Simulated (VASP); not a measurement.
# Al (P6_3/mmc) in VASP: settings compared, part 2 of 2

VASP 6.6.1. The steps go on from the part before.

## 5. Single point, r2SCAN+D3(BJ)

This run uses another cell than the first one, of 7.18 Å³/atom.

Input file POSCAR:

```
Al
1.0
    2.1721308786      0.0000000000      0.0000000000
   -1.0860654393      1.8811205212      0.0000000000
    0.0000000000      0.0000000000      3.5131486179
Al
2
Direct
    0.3333333333      0.6666666667      0.2500000000
    0.6666666667      0.3333333333      0.7500000000
```

Input file INCAR.step1:

```
PREC = Accurate
ENCUT = 550
ISMEAR = -1
SIGMA = 0.08
LREAL = F
LASPH = T
NELM = 120
NBANDS = 10
GGA = PE
ALGO = Normal
EDIFF = 1E-5
LWAVE = T
LCHARG = F
GGA_COMPAT = F
```

Input file INCAR.step2:

```
PREC = Accurate
ENCUT = 550
EDIFF = 1E-6
ISMEAR = -1
SIGMA = 0.08
LREAL = F
LASPH = T
NELM = 120
ALGO = Normal
ISIF = 2
LWAVE = F
LCHARG = F
METAGGA = R2SCAN
LMIXTAU = T
IVDW = 12
VDW_S6 = 1.0
VDW_S8 = 0.78981345
VDW_A1 = 0.49484001
VDW_A2 = 5.73083694
NBANDS = 10
ISTART = 1
GGA_COMPAT = F
```

Input file KPOINTS:

```
regular mesh
0
Gamma
  15 15 8
```

Potentials or basis: VASP PAW PBE potentials, release 64 (Al).

Run with:

```
> cat potpaw_PBE.64/Al/POTCAR > POTCAR
> cp INCAR.step1 INCAR
> mpirun -np 1 vasp_std > vasp.out
> cp INCAR.step2 INCAR
> mpirun -np 1 vasp_std > vasp.out
```

OUTCAR:

```text
PREC = Accurate
   ENCUT = 550
   EDIFF = 1E-6
   ISMEAR = -1
   LREAL = F
   LASPH = T
   NELM = 120
   ISIF = 2
   METAGGA = R2SCAN
   IVDW = 12
   ISTART = 1
 IVDW          = 12

 ion  position               nearest neighbor table
   1  0.333  0.667  0.250-   2 2.16   2 2.16   2 2.16   2 2.16   2 2.16   2 2.16   2 3.06   2 3.06
                             2 3.06   2 3.06   2 3.06   2 3.06
   2  0.667  0.333  0.750-   1 2.16   1 2.16   1 2.16   1 2.16   1 2.16   1 2.16   1 3.06   1 3.06
                             1 3.06   1 3.06   1 3.06   1 3.06

  LATTYP: Found a hexagonal cell.
 ALAT       =     2.1721308786
 C/A-ratio  =     1.6173742809

  Lattice vectors:

 A1 = (   2.1721308786,   0.0000000000,   0.0000000000)
 A2 = (  -1.0860654393,   1.8811205212,   0.0000000000)
 A3 = (   0.0000000000,   0.0000000000,   3.5131486179)

Analysis of symmetry for initial positions (statically):
=====================================================================
 Subroutine PRICEL returns:
 Original cell was already a primitive cell.

 Routine SETGRP: Setting up the symmetry group for a
 hexagonal supercell.

 Subroutine GETGRP returns: Found 24 space group operations
 (whereof 12 operations were pure point group operations)
 out of a pool of 24 trial point group operations.

The static configuration has the point symmetry D_3d.
 The point group associated with its full space group is D_6h.

Analysis of symmetry for dynamics (positions and initial velocities):
=====================================================================
 Subroutine PRICEL returns:
 Original cell was already a primitive cell.

 Routine SETGRP: Setting up the symmetry group for a
 hexagonal supercell.

 Subroutine GETGRP returns: Found 24 space group operations
 (whereof 12 operations were pure point group operations)
 out of a pool of 24 trial point group operations.

The dynamic configuration has the point symmetry D_3d.
 The point group associated with its full space group is D_6h.

 Subroutine INISYM returns: Found 24 space group operations
 (whereof 12 operations are pure point group operations),
 and found     1 'primitive' translations

----------------------------------------------------------------------------------------

                                     Primitive cell

  volume of cell :      14.3549

  direct lattice vectors                    reciprocal lattice vectors
     2.172130879  0.000000000  0.000000000     0.460377415  0.265799025  0.000000000
    -1.086065439  1.881120521  0.000000000     0.000000000  0.531598050  0.000000000
     0.000000000  0.000000000  3.513148618     0.000000000  0.000000000  0.284644946

  length of vectors
     2.172130879  2.172130879  3.513148618     0.531598050  0.531598050  0.284644946

  position of ions in fractional coordinates (direct lattice)
     0.333333333  0.666666667  0.250000000
     0.666666667  0.333333333  0.750000000

  ion indices of the primitive-cell ions
   primitive index   ion index
                 1           1
                 2           2

----------------------------------------------------------------------------------------

 KPOINTS: regular mesh

[... 28 lines left out ...]
  0.266667  0.000000  0.000000      6.000000
  0.333333  0.000000  0.000000      6.000000
[... 16 lines left out ...]
  0.333333  0.200000  0.000000     12.000000
  0.400000  0.200000  0.000000      6.000000
 [... further k-points ...]
   k-points           NKPTS =    135   k-points in BZ     NKDIM =    135   number of bands    NBANDS=     10
   number of dos      NEDOS =    301   number of ions     NIONS =      2
   total plane-waves  NPLWV =   9072
   dimension x,y,z NGX =    18 NGY =   18 NGZ =   28
   dimension x,y,z NGXF=    36 NGYF=   36 NGZF=   56
   ions per type =               2
   NGX,Y,Z   is equivalent  to a cutoff of  13.78, 13.78, 13.25 a.u.
   NGXF,Y,Z  is equivalent  to a cutoff of  27.55, 27.55, 26.50 a.u.
 SYSTEM =  unknown system
   PREC   = accura    normal or accurate (medium, high low for compatibility)
   ISTART =      1    job   : 0-new  1-cont  2-samecut
   ICHARG =      0    charge: 1-file 2-atom 10-const
   ISPIN  =      1    spin polarized calculation?
   LNONCOLLINEAR =      F non collinear calculations
   LSORBIT =      F    spin-orbit coupling
   LASPH  =      T    aspherical Exc in radial PAW
   ENCUT  =  550.0 eV  40.42 Ry    6.36 a.u.   4.15  4.15  6.72*2*pi/ulx,y,z
   NELM   =    120;   NELMIN=  2; NELMDL=  0     # of ELM steps
   EDIFF  = 0.1E-05   stopping-criterion for ELM
   LREAL  =      F    real-space projection
   EDIFFG = 0.1E-04   stopping-criterion for IOM
   NSW    =      0    number of steps for IOM
   IBRION =     -1    ionic relax: 0-MD 1-quasi-New 2-CG
   NFREE  =      0    steps in history (QN), initial steepest desc. (CG)
   ISIF   =      2    stress and relaxation
   ISYM   =      2    0-nonsym 1-usesym 2-fastsym
   POTIM  = 0.5000    time-step for ionic-motion
   TEBEG  =    0.0;   TEEND  =   0.0 temperature during run
   PSTRESS=    0.0 pullay stress
   NELECT =       6.0000    total number of electrons
   NUPDOWN=      -1.0000    fix difference up-down
   EMIN   =  10.00;   EMAX   =-10.00  energy-range for DOS
   EFERMI =   0.00;   METHOD = LEGACY
   ISMEAR =    -1;   SIGMA  =   0.08  broadening in eV -4-tet -1-fermi 0-gaus
   EFERMI_NEDOS =   21; number of points for ismear=-14 and -15
   IALGO  =     38    algorithm
   IMIX   =      4    mixing-type and parameters
     AMIX     =   0.40;   BMIX     =  1.00
     AMIX_MAG =   1.60;   BMIX_MAG =  1.00
  volume/ion in A,a.u.               =       7.18        48.44
  Fermi-wavevector in a.u.,A,eV,Ry     =   1.224030  2.313082 20.384934  1.498250
  Thomas-Fermi vector in A             =   2.359120
   LORBIT       =      0    0 simple, 1 ext, 2 COOP (PROOUT), +10 PAW based schemes
   METAGGA = R2SCAN    functional components
   LHFCALC =     F    Hartree Fock is set to
   AEXX    =    0.0000 exact exchange contribution
   IVDW    =    12    specifies the selected vdW correction
   LEPSILON=     F    determine dielectric tensor
   LRPA    =     F    only Hartree local field effects (RPA)
 non-spin polarized calculation
  energy-cutoff  :      550.00
  volume of cell :       14.35
 maximum number of plane-waves:       438
 NGX is ok and might be reduce to    18

 number of electron       6.0000000 magnetization

 Free energy of the ion-electron system (eV)
  ---------------------------------------------------
  ext. energy  EPLUGINS =         0.00000000
  ---------------------------------------------------
  free energy    TOTEN  =        -3.34802220 eV

  energy without entropy =       -3.33845719  energy(sigma->0) =       -3.34323969

 E-fermi :  19.7911     XC(G=0): -14.4615

 val. band max:       19.7736571733   @ k =   0.4000   0.2000   0.1250
 cond. band min:      19.7956573508   @ k =   0.3333   0.0667   0.5000
 fundamental gap:      0.0220001775
 Fermi energy:        19.7910750017

 k-point     1 :       0.0000    0.0000    0.0000
  band No.  band energies     occupation
      1       1.2429      2.00000
      2      11.6254      2.00000
      3      14.1673      2.00000
      4      36.8905      0.00000
      5      36.8905      0.00000
      6      38.3459      0.00000
      7      39.4329      0.00000
      8      39.4329      0.00000
      9      45.2035      0.00000
     10      45.4317      0.00000
[... 287 lines left out ...]
 k-point    24 :       0.4000    0.2000    0.0000
  band No.  band energies     occupation
      1      11.7743      2.00000
      2      12.9408      2.00000
      3      18.7118      2.00000
      4      20.9204      0.00000
      5      22.2068      0.00000
      6      24.7486      0.00000
      7      29.0107      0.00000
      8      32.2819      0.00000
      9      37.5941      0.00000
     10      46.0997      0.00000

 [... further k-points ...]

------------------------ aborting loop because EDIFF is reached ----------------------------------------

 Edisp (eV)   -0.73835

 E8    (eV) :    -0.2617

  FORCE on cell =-STRESS in cart. coord.  units (eV):
  Direction    XX          YY          ZZ          XY          YZ          ZX
  --------------------------------------------------------------------------------------
  -------------------------------------------------------------------------------------
  Total      31.25283    31.25283    31.16004    -0.00000     0.00000     0.00000
  in kB    3488.19572  3488.19572  3477.83849    -0.00000     0.00000     0.00000
  external pressure =     3484.74 kB  Pullay stress =        0.00 kB

 VOLUME and BASIS-vectors are now :
 -----------------------------------------------------------------------------
  energy-cutoff  :      550.00
  volume of cell :       14.35
      direct lattice vectors                 reciprocal lattice vectors
     2.172130879  0.000000000  0.000000000     0.460377415  0.265799025  0.000000000
    -1.086065439  1.881120521  0.000000000     0.000000000  0.531598050  0.000000000
     0.000000000  0.000000000  3.513148618     0.000000000  0.000000000  0.284644946

 POSITION                                       TOTAL-FORCE (eV/Angst)
 -----------------------------------------------------------------------------------
     -0.00000      1.25408      0.87829        -0.000000      0.000000      0.000000
      1.08607      0.62704      2.63486         0.000000     -0.000000      0.000000
 -----------------------------------------------------------------------------------
    total drift:                                0.000000     -0.000000     -0.000000

  FREE ENERGIE OF THE ION-ELECTRON SYSTEM (eV)
  ---------------------------------------------------
  free  energy   TOTEN  =        -4.0863766749 eV

  energy  without entropy=       -4.0768116645  energy(sigma->0) =       -4.08159417
```

Run time: 61 s. Hardware: 1 thread of Intel Xeon 8481C, shared host; peak memory 0.15 GiB.

What came out:

* Free energy: -4.0864 eV
* Pressure: 348.5 GPa
* Band gap on the k mesh: zero (bands 3 and 4 overlap by 10.98 eV)
* Dispersion energy per atom: -0.369 eV

Stress tensor (GPa, compression positive):
```
348.82   0.00   0.00
  0.00 348.82   0.00
  0.00   0.00 347.78
```

Caveat: three body term missing; the cell stands under pressure; the PAW data sets were made with another functional, which shifts forces and pressure a little.

## 6. Single point, LDA

This run uses another cell than the first one, of 12.12 Å³/atom.

Input file INCAR:

```
ALGO = Normal
EDIFF = 1E-6
ENCUT = 500
GGA_COMPAT = False
ISIF = 2
ISMEAR = -1
LASPH = True
LCHARG = False
LREAL = False
LWAVE = False
NBANDS = 10
NELM = 120
PREC = Accurate
SIGMA = 0.08
```

Input file KPOINTS:

```
k-points
0
Gamma
  15 15 8
```

Input file POSCAR:

```
Al
1.0
    2.5732850760      0.0000000000      0.0000000000
   -1.2866425380      2.2285302470      0.0000000000
    0.0000000000      0.0000000000      4.2275989094
Al
2
Direct
    0.3333333333      0.6666666667      0.2500000000
    0.6666666667      0.3333333333      0.7500000000
```

Potentials or basis: VASP PAW LDA potentials, release 64 (Al).

Run with:

```
> cat potpaw_LDA.64/Al/POTCAR > POTCAR
> mpirun -np 1 vasp_std > vasp.out
```

It took 9.5 s on 1 thread of Intel Xeon 8481C, shared host; peak memory 0.13 GiB.

The run converged. Its results:

```yaml
Free_energy: -7.5673 eV
Pressure: 40.3 GPa
Band_gap_on_the_k_mesh: zero (bands 3 and 4 overlap by 8.31 eV)
```

Levels at points of the mesh, in eV from the Fermi level:
```csv
k point,band 1,band 2,band 3,band 4,band 5,band 6
"(0.00, 0.00, 0.00)",-13.43,-5.92,-4.98,12.75,12.75,13.26
"(0.00, 0.00, 0.50)",-11.39,-11.39,3.91,3.91,13.65,13.65
```

Caveat: the cell stands under pressure.

## 7. Summary

```tsv
level	potentials or basis	cell	cutoff (eV)	gap on the mesh (eV)	pressure (GPa)
LDA	VASP PAW LDA potentials, release 64 (Al)	a = 2.659, b = 2.659, c = 4.376 Å, angles 90.0, 90.0, 120.0°, 2 atoms	500	none	20.8
LDA	VASP PAW LDA potentials, release 64 (Al)	a = 2.172, b = 2.172, c = 3.513 Å, angles 90.0, 90.0, 120.0°, 2 atoms	500	none	339.1
LDA	VASP PAW LDA potentials, release 64 (Al)	a = 2.385, b = 2.385, c = 3.887 Å, angles 90.0, 90.0, 120.0°, 2 atoms	500	none	122.3
r2SCAN+D3(BJ)	VASP PAW PBE potentials, release 64 (Al)	a = 2.172, b = 2.172, c = 3.513 Å, angles 90.0, 90.0, 120.0°, 2 atoms	550	none	348.5
LDA	VASP PAW LDA potentials, release 64 (Al)	a = 2.573, b = 2.573, c = 4.228 Å, angles 90.0, 90.0, 120.0°, 2 atoms	500	none	40.3
```

Alike in all rows: task single point; no spin polarisation; k mesh 15 × 15 × 8; smearing fermi-dirac 0.08 eV.

Caveats: the cell stands under pressure; three body term missing (at least some runs); the PAW data sets were made with another functional, which shifts forces and pressure a little (at least some runs).

Total energies depend on the potentials used, so only differences within one code and one set of settings carry meaning.

The gap in the log of VASP goes by the Fermi energy; the results here count the filled bands.